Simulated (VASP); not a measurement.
# Sr2Br (P4_2/nmc) in VASP: further runs

Sr2Br is run at these levels: PBE; tasks: single point, relaxation of cell and atoms.

Everything below comes from runs of VASP 6.6.1. Logs are shortened: lines on timing, memory, paths and dates and some standing lists are left out, and cuts for length are marked.

## (1) The cell of the first run

Symmetry: P4_2/nmc, No. 137, tetragonal system. The conventional cell has a = 5.794 Å, b = 5.794 Å, c = 8.739 Å, α = 90.00°, β = 90.00°, γ = 90.00°. Within 4.1 Å of Sr (site symmetry 2mm) lie 2 Br at 3.08 Å. Br (site symmetry -4m2) has 4 Sr at 3.08 Å within 4.1 Å.

## (2) Single point, PBE

The input, INCAR:

```
SYSTEM = Sr2Br
ALGO = Normal
EDIFF = 1E-7
ENCUT = 520
GGA = PE
ISIF = 2
ISMEAR = 0
LASPH = .TRUE.
LCHARG = .TRUE.
LELF = .TRUE.
LREAL = .FALSE.
LVHAR = .TRUE.
LWAVE = .FALSE.
NBANDS = 36
NELM = 60
PREC = Accurate
SIGMA = 0.1
```

The input, KPOINTS:

```
k-points
0
G
  4 4 2
  0 0 0
```

The input, POSCAR:

```
Sr2Br
1.0
    5.7936166139      0.0000000000      0.0000000000
    0.0000000000      5.7936166139      0.0000000000
    0.0000000000      0.0000000000      8.7392476716
Sr Br
4 2
Direct
    0.0000000000      0.5000000000      0.1190651437
    0.0000000000      0.5000000000      0.6190651437
    0.5000000000      0.0000000000      0.3809348563
    0.5000000000      0.0000000000      0.8809348563
    0.0000000000      0.0000000000      0.0000000000
    0.5000000000      0.5000000000      0.5000000000
```

Potentials or basis: VASP PAW PBE potentials, release 64 (Sr_sv, Br).

The run is started by

```sh
$ cat potpaw_PBE.64/Sr_sv/POTCAR potpaw_PBE.64/Br/POTCAR > POTCAR
$ mpirun -np 1 vasp_std > vasp.out
```

OUTCAR:

```text
SYSTEM = Sr2Br
   EDIFF = 1E-7
   ENCUT = 520
   GGA = PE
   ISIF = 2
   ISMEAR = 0
   LASPH = .TRUE.
   LREAL = .FALSE.
   NELM = 60
   PREC = Accurate

 ion  position               nearest neighbor table
   1  0.000  0.500  0.119-   5 3.08   5 3.08   2 4.37   2 4.37   4 4.59   4 4.59   4 4.59   4 4.59
                             3 4.69   3 4.69   3 4.69   3 4.69
   2  0.000  0.500  0.619-   6 3.08   6 3.08   1 4.37   1 4.37   3 4.59   3 4.59   3 4.59   3 4.59
                             4 4.69   4 4.69   4 4.69   4 4.69
   3  0.500  0.000  0.381-   6 3.08   6 3.08   4 4.37   4 4.37   2 4.59   2 4.59   2 4.59   2 4.59
                             1 4.69   1 4.69   1 4.69   1 4.69
   4  0.500  0.000  0.881-   5 3.08   5 3.08   3 4.37   3 4.37   1 4.59   1 4.59   1 4.59   1 4.59
                             2 4.69   2 4.69   2 4.69   2 4.69
   5  0.000  0.000  0.000-   1 3.08   4 3.08   1 3.08   4 3.08
   6  0.500  0.500  0.500-   2 3.08   3 3.08   3 3.08   2 3.08

  LATTYP: Found a simple tetragonal cell.
 ALAT       =     5.7936166139
 C/A-ratio  =     1.5084269903

  Lattice vectors:

 A1 = (   5.7936166139,   0.0000000000,   0.0000000000)
 A2 = (   0.0000000000,   5.7936166139,   0.0000000000)
 A3 = (   0.0000000000,   0.0000000000,   8.7392476716)

Analysis of symmetry for initial positions (statically):
=====================================================================
 Subroutine PRICEL returns:
 Original cell was already a primitive cell.

 Routine SETGRP: Setting up the symmetry group for a
 simple tetragonal supercell.

 Subroutine GETGRP returns: Found 16 space group operations
 (whereof  8 operations were pure point group operations)
 out of a pool of 16 trial point group operations.

The static configuration has the point symmetry D_2d.
 The point group associated with its full space group is D_4h.

Analysis of symmetry for dynamics (positions and initial velocities):
=====================================================================
 Subroutine PRICEL returns:
 Original cell was already a primitive cell.

 Routine SETGRP: Setting up the symmetry group for a
[... 97 lines left out ...]
   LNONCOLLINEAR =      F non collinear calculations
   LSORBIT =      F    spin-orbit coupling
   LASPH  =      T    aspherical Exc in radial PAW
   ENCUT  =  520.0 eV  38.22 Ry    6.18 a.u.  10.77 10.77 16.25*2*pi/ulx,y,z
   NELM   =     60;   NELMIN=  2; NELMDL= -5     # of ELM steps
   EDIFF  = 0.1E-06   stopping-criterion for ELM
   LREAL  =      F    real-space projection
   EDIFFG = 0.1E-05   stopping-criterion for IOM
   NSW    =      0    number of steps for IOM
   IBRION =     -1    ionic relax: 0-MD 1-quasi-New 2-CG
   NFREE  =      0    steps in history (QN), initial steepest desc. (CG)
   ISIF   =      2    stress and relaxation
   ISYM   =      2    0-nonsym 1-usesym 2-fastsym
   POTIM  = 0.5000    time-step for ionic-motion
   TEBEG  =    0.0;   TEEND  =   0.0 temperature during run
   PSTRESS=    0.0 pullay stress
   NELECT =      54.0000    total number of electrons
   NUPDOWN=      -1.0000    fix difference up-down
   EMIN   =  10.00;   EMAX   =-10.00  energy-range for DOS
   EFERMI =   0.00;   METHOD = LEGACY
   ISMEAR =     0;   SIGMA  =   0.10  broadening in eV -4-tet -1-fermi 0-gaus
   EFERMI_NEDOS =   21; number of points for ismear=-14 and -15
   IALGO  =     38    algorithm
   IMIX   =      4    mixing-type and parameters
     AMIX     =   0.40;   BMIX     =  1.00
     AMIX_MAG =   1.60;   BMIX_MAG =  1.00
  volume/ion in A,a.u.               =      48.89       329.93
  Fermi-wavevector in a.u.,A,eV,Ry     =   0.931283  1.759869 11.800164  0.867288
  Thomas-Fermi vector in A             =   2.057760
   LORBIT       =      0    0 simple, 1 ext, 2 COOP (PROOUT), +10 PAW based schemes
   GGA     = PE    functional components
   LHFCALC =     F    Hartree Fock is set to
   AEXX    =    0.0000 exact exchange contribution
   IVDW    =     0    specifies the selected vdW correction
   LEPSILON=     F    determine dielectric tensor
   LRPA    =     F    only Hartree local field effects (RPA)
 non-spin polarized calculation
 Gauss-broadening in eV      SIGMA  =   0.10
  energy-cutoff  :      520.00
  volume of cell :      293.34
 maximum number of plane-waves:      7940
 NGX is ok and might be reduce to    48

 number of electron      54.0000000 magnetization

 Free energy of the ion-electron system (eV)
  ---------------------------------------------------
  ext. energy  EPLUGINS =         0.00000000
  ---------------------------------------------------
  free energy    TOTEN  =       -14.28496961 eV

  energy without entropy =      -14.25154216  energy(sigma->0) =      -14.26825588

 E-fermi :   2.1116     XC(G=0):  -7.3211

 val. band max:        2.0965449163   @ k =   0.5000   0.5000   0.5000
 cond. band min:       2.1278799285   @ k =   0.5000   0.0000   0.0000
 fundamental gap:      0.0313350122
 Fermi energy:         2.1116068654

 k-point     1 :       0.0000    0.0000    0.0000
  band No.  band energies     occupation
      1     -34.9883      2.00000
      2     -34.9827      2.00000
      3     -34.9820      2.00000
      4     -34.9810      2.00000
      5     -17.0391      2.00000
      6     -17.0391      2.00000
[... 457 lines left out ...]
     35       4.4498      0.00000
     36       4.4547      0.00000

------------------------ aborting loop because EDIFF is reached ----------------------------------------

  FORCE on cell =-STRESS in cart. coord.  units (eV):
  Direction    XX          YY          ZZ          XY          YZ          ZX
  --------------------------------------------------------------------------------------
  -------------------------------------------------------------------------------------
  Total        0.2988756      0.2988756      0.2929998      0.0000000     -0.0000000      0.0000000
  in kB        1.6324032      1.6324032      1.6003111      0.0000000     -0.0000000      0.0000000
  external PRESSURE =       1.6217058 kB  Pullay stress =       0.0000000 kB

 VOLUME and BASIS-vectors are now :
 -----------------------------------------------------------------------------
  energy-cutoff  :      520.00
  volume of cell :      293.34
      direct lattice vectors                 reciprocal lattice vectors
     5.793616614  0.000000000  0.000000000     0.172603758  0.000000000  0.000000000
     0.000000000  5.793616614  0.000000000     0.000000000  0.172603758  0.000000000
     0.000000000  0.000000000  8.739247672     0.000000000  0.000000000  0.114426326

 POSITION                                       TOTAL-FORCE (eV/Angst)
 -----------------------------------------------------------------------------------
      0.00000      2.89681      1.04054         0.000000     -0.000000      0.000185
      0.00000      2.89681      5.41016         0.000000      0.000000      0.000185
      2.89681      0.00000      3.32908        -0.000000     -0.000000     -0.000185
      2.89681      0.00000      7.69871        -0.000000     -0.000000     -0.000185
      0.00000      0.00000      0.00000         0.000000     -0.000000      0.000000
      2.89681      2.89681      4.36962        -0.000000      0.000000      0.000000
 -----------------------------------------------------------------------------------
    total drift:                                0.000000      0.000000     -0.000000

  FREE ENERGIE OF THE ION-ELECTRON SYSTEM (eV)
  ---------------------------------------------------
  free  energy   TOTEN  =       -14.2849696097 eV

  energy  without entropy=      -14.2515421566  energy(sigma->0) =      -14.26825588
```

stdout:

```text
POSCAR found type information on POSCAR SrBr
 POSCAR found :  2 types and       6 ions
 scaLAPACK will be used
 LDA part: xc-table for (Slater+PW92), standard interpolation
 POSCAR, INCAR and KPOINTS ok, starting setup
 FFT: planning ... GRIDC
 FFT: planning ... GRID_SOFT
 FFT: planning ... GRID
 WAVECAR not read
 entering main loop
```

Run time: 5.9 min. Hardware: 1 thread of Intel Xeon 8259CL, shared host; peak memory 0.44 GiB.

Results:

```yaml
Free_energy: -14.2850 eV
Pressure: 0.2 GPa
Band_gap_on_the_k_mesh: zero (bands 27 and 28 overlap by 0.89 eV)
```

Levels at points of the mesh, in eV from the Fermi level:
```tsv
k point	band 25	band 26	band 27	band 28	band 29	band 30
(0.00, 0.00, 0.00)	-2.55	-0.73	-0.04	0.33	0.74	0.99
(0.50, 0.00, 0.00)	-1.14	-1.14	0.02	0.02	0.62	0.62
(0.50, 0.50, 0.00)	-0.36	-0.36	-0.32	-0.32	0.39	0.39
(0.00, 0.00, 0.50)	-1.71	-1.71	0.37	0.37	1.09	1.09
(0.50, 0.00, 0.50)	-0.72	-0.72	-0.52	-0.52	0.67	0.67
(0.50, 0.50, 0.50)	-0.12	-0.12	-0.02	-0.02	-0.02	-0.02
```

## (3) Relaxation of cell and atoms, PBE

This run uses another cell than the first one, of 33.76 Å³/atom.

The input, INCAR:

```
ALGO = Normal ; EDIFF = 1E-7
EDIFFG = -0.04 ; ENCUT = 600
GGA = PE ; IBRION = 2
ISIF = 3 ; ISMEAR = 0
LASPH = True ; LCHARG = False
LREAL = False ; LWAVE = False
NELM = 80 ; NSW = 90
PREC = Accurate ; SIGMA = 0.1
```

The input, KPOINTS:

```
k-points
0
Gamma
  4 4 2
```

The input, POSCAR:

```
Sr2Br
1.0
    5.2013184886      0.0000000000      0.0000000000
    0.0000000000      5.2013184886      0.0000000000
    0.0000000000      0.0000000000      7.4878968370
Sr Br
4 2
Direct
    0.0000000000      0.5000000000      0.2030000000
    0.0000000000      0.5000000000      0.7030000000
    0.5000000000      0.0000000000      0.2970000000
    0.5000000000      0.0000000000      0.7970000000
    0.0000000000      0.0000000000      0.0000000000
    0.5000000000      0.5000000000      0.5000000000
```

Potentials or basis: VASP PAW PBE potentials, release 64 (Sr_sv, Br).

The run is started by

```sh
$ cat potpaw_PBE.64/Sr_sv/POTCAR potpaw_PBE.64/Br/POTCAR > POTCAR
$ mpirun -np 1 vasp_std > vasp.out
```

OUTCAR:

```text
EDIFF = 1E-7
   EDIFFG = -0.04
   ENCUT = 600
   GGA = PE
   IBRION = 2
   ISIF = 3
   ISMEAR = 0
   LASPH = True
   LREAL = False
   NELM = 80
   NSW = 90
   PREC = Accurate

 ion  position               nearest neighbor table
   1  0.000  0.500  0.203-   5 3.01   5 3.01   6 3.42   6 3.42   2 3.74   2 3.74   3 3.74   3 3.74
                             3 3.74   3 3.74   4 4.77   4 4.77   4 4.77   4 4.77
   2  0.000  0.500  0.703-   6 3.01   6 3.01   5 3.42   5 3.42   1 3.74   1 3.74   4 3.74   4 3.74
                             4 3.74   4 3.74   3 4.77   3 4.77   3 4.77   3 4.77
   3  0.500  0.000  0.297-   6 3.01   6 3.01   5 3.42   5 3.42   4 3.74   4 3.74   1 3.74   1 3.74
                             1 3.74   1 3.74   2 4.77   2 4.77   2 4.77   2 4.77
   4  0.500  0.000  0.797-   5 3.01   5 3.01   6 3.42   6 3.42   3 3.74   3 3.74   2 3.74   2 3.74
                             2 3.74   2 3.74   1 4.77   1 4.77   1 4.77   1 4.77
   5  0.000  0.000  0.000-   1 3.01   4 3.01   1 3.01   4 3.01   3 3.42   2 3.42   3 3.42   2 3.42

   6  0.500  0.500  0.500-   2 3.01   3 3.01   3 3.01   2 3.01   1 3.42   4 3.42   1 3.42   4 3.42

  LATTYP: Found a simple tetragonal cell.
 ALAT       =     5.2013184886
 C/A-ratio  =     1.4396151386

  Lattice vectors:

 A1 = (   5.2013184886,   0.0000000000,   0.0000000000)
 A2 = (   0.0000000000,   5.2013184886,   0.0000000000)
 A3 = (   0.0000000000,   0.0000000000,   7.4878968370)

Analysis of symmetry for initial positions (statically):
=====================================================================
 Subroutine PRICEL returns:
 Original cell was already a primitive cell.

 Routine SETGRP: Setting up the symmetry group for a
 simple tetragonal supercell.

 Subroutine GETGRP returns: Found 16 space group operations
 (whereof  8 operations were pure point group operations)
 out of a pool of 16 trial point group operations.

The static configuration has the point symmetry D_2d.
 The point group associated with its full space group is D_4h.

Analysis of symmetry for dynamics (positions and initial velocities):
=====================================================================
 Subroutine PRICEL returns:
 Original cell was already a primitive cell.

 Routine SETGRP: Setting up the symmetry group for a
 simple tetragonal supercell.

[... 129 lines left out ...]
   LEPSILON=     F    determine dielectric tensor
   LRPA    =     F    only Hartree local field effects (RPA)
 conjugate gradient relaxation of ions
 non-spin polarized calculation
 Gauss-broadening in eV      SIGMA  =   0.10
  energy-cutoff  :      600.00
  volume of cell :      202.58
 maximum number of plane-waves:      6788
 NGX is ok and might be reduce to    42

--------------------------------------- Ionic step        1  -------------------------------------------

 number of electron      53.9999995 magnetization

 Free energy of the ion-electron system (eV)
  ---------------------------------------------------
  ext. energy  EPLUGINS =         0.00000000
  ---------------------------------------------------
  free energy    TOTEN  =       -12.55923448 eV

  energy without entropy =      -12.49878191  energy(sigma->0) =      -12.52900819

------------------------ aborting loop because EDIFF is reached ----------------------------------------

  FORCE on cell =-STRESS in cart. coord.  units (eV):
  Direction    XX          YY          ZZ          XY          YZ          ZX
  --------------------------------------------------------------------------------------
  -------------------------------------------------------------------------------------
  Total        6.5054945      6.5054945      6.1202971      0.0000000      0.0000000      0.0000000
  in kB       51.4522238     51.4522238     48.4056820      0.0000000      0.0000000      0.0000000
  external PRESSURE =      50.4367098 kB  Pullay stress =       0.0000000 kB
[... 101 lines left out ...]
  FREE ENERGIE OF THE ION-ELECTRON SYSTEM (eV)
  ---------------------------------------------------
  free  energy   TOTEN  =       -13.3522372615 eV

  energy  without entropy=      -13.3174684409  energy(sigma->0) =      -13.33485285

[... ionic steps 4 to 20 ...]

--------------------------------------- Ionic step       21  -------------------------------------------

 number of electron      53.9999993 magnetization

------------------------ aborting loop because EDIFF is reached ----------------------------------------
[... 75 lines left out ...]
--------------------------------------- Ionic step       23  -------------------------------------------

 number of electron      54.0000003 magnetization

 Free energy of the ion-electron system (eV)
  ---------------------------------------------------
  ext. energy  EPLUGINS =         0.00000000
  ---------------------------------------------------
  free energy    TOTEN  =       -14.27549889 eV

  energy without entropy =      -14.24481792  energy(sigma->0) =      -14.26015840

 E-fermi :   2.0218     XC(G=0):  -7.2466

 val. band max:        1.9920140271   @ k =   0.5000   0.2500   0.0000
 cond. band min:       2.0532899027   @ k =   0.5000   0.0000   0.0000
 fundamental gap:      0.0612758756
 Fermi energy:         2.0218313746

 k-point     1 :       0.0000    0.0000    0.0000
  band No.  band energies     occupation
      1     -35.1183      2.00000
      2     -35.1133      2.00000
      3     -35.1127      2.00000
      4     -35.1111      2.00000
      5     -17.1607      2.00000
      6     -17.1607      2.00000
[... 442 lines left out ...]
  FREE ENERGIE OF THE ION-ELECTRON SYSTEM (eV)
  ---------------------------------------------------
  free  energy   TOTEN  =       -14.2754988905 eV

  energy  without entropy=      -14.2448179174  energy(sigma->0) =      -14.26015840

 reached required accuracy - stopping structural energy minimisation
```

It took 65 min on 1 thread of Intel Xeon 8259CL, shared host; peak memory 0.38 GiB.

Results:

```yaml
Free_energy: -14.2755 eV
Relaxed_volume: 49.97 Å³/atom
Relaxed_cell: a = 5.863 Å, b = 5.863 Å, c = 8.721 Å, α = 90.00°, β = 90.00°, γ = 90.00°
Space_group_after_relaxing_to_0.1_Å: P4_2/nmc (No. 137)
Energy_gained_by_relaxing: 286.0 meV/atom
Ionic_steps: 23
Pressure_after_relaxing: -0.1 GPa
Largest_force_after_relaxing: 0.032 eV/Å
Band_gap_on_the_k_mesh: zero (bands 27 and 28 overlap by 0.94 eV)
```

Forces on the atoms (eV/Å):
```
Sr   0.000  0.000  0.032
Sr   0.000  0.000  0.032
Sr   0.000  0.000 -0.032
Sr   0.000  0.000 -0.032
Br   0.000  0.000  0.000
Br   0.000  0.000  0.000
```

The path:
| step | energy change (eV) | largest force (eV/Å) | pressure (GPa) | volume (Å³) |
| --- | --- | --- | --- | --- |
| 1 | 0.0000 | 0.0207 | 5.04 | 202.58 |
| 2 | -0.6944 | 0.2821 | 1.94 | 235.36 |
| 3 | -0.7930 | 0.3638 | -1.05 | 294.81 |
| 4 | -0.8853 | 0.3527 | -0.10 | 270.02 |
| 5 | -0.8857 | 0.3510 | -0.01 | 268.20 |
| 6 | -0.9284 | 0.3565 | -0.06 | 269.75 |
| 7 | -1.0348 | 0.3439 | -0.18 | 274.22 |
| 8 | -1.0087 | 0.2301 | -0.21 | 282.22 |
| 9 | -1.0671 | 0.3109 | -0.21 | 277.59 |
| 10 | -1.1151 | 0.3138 | -0.12 | 276.55 |
| 11 | -1.2564 | 0.2940 | 0.15 | 273.42 |
| 12 | -1.4603 | 0.1254 | 0.93 | 267.17 |
| 13 | -1.0630 | 0.5012 | 3.81 | 254.76 |
| 14 | -1.4845 | 0.0311 | 1.30 | 265.05 |
| 15 | -1.5222 | 0.0122 | 1.23 | 267.26 |
| 16 | -1.6060 | 0.0539 | 1.08 | 273.87 |
| 17 | -1.6352 | 0.2190 | 0.93 | 287.09 |
| 18 | -1.6454 | 0.1683 | 0.96 | 283.07 |
| 19 | -1.6783 | 0.1213 | 0.59 | 288.48 |
| 20 | -1.7025 | 0.0275 | -0.12 | 300.58 |
| 21 | -1.7029 | 0.0367 | -0.05 | 299.31 |
| 22 | -1.7075 | 0.0355 | -0.06 | 299.45 |
| 23 | -1.7163 | 0.0325 | -0.05 | 299.80 |

Final structure:
```cif
data_structure
_symmetry_space_group_name_H-M 'P 1'
_symmetry_Int_Tables_number 1
_cell_length_a 5.8631
_cell_length_b 5.8631
_cell_length_c 8.7213
_cell_angle_alpha 90.000
_cell_angle_beta 90.000
_cell_angle_gamma 90.000
_cell_volume 299.80
loop_
_atom_site_label
_atom_site_type_symbol
_atom_site_fract_x
_atom_site_fract_y
_atom_site_fract_z
_atom_site_occupancy
Sr1 Sr 0.00000 0.50000 0.11331 1
Sr2 Sr 0.00000 0.50000 0.61331 1
Sr3 Sr 0.50000 0.00000 0.38669 1
Sr4 Sr 0.50000 0.00000 0.88669 1
Br1 Br 0.00000 0.00000 0.00000 1
Br2 Br 0.50000 0.50000 0.50000 1
```

Caveat: the k points lie up to 0.36 Å⁻¹ apart in the final cell, too coarse for converged energies and pressures of a metal; the volume moved by over 15 % at a fixed basis, so the end points are rough.

The gap in the log of VASP goes by the Fermi energy; the results here count the filled bands.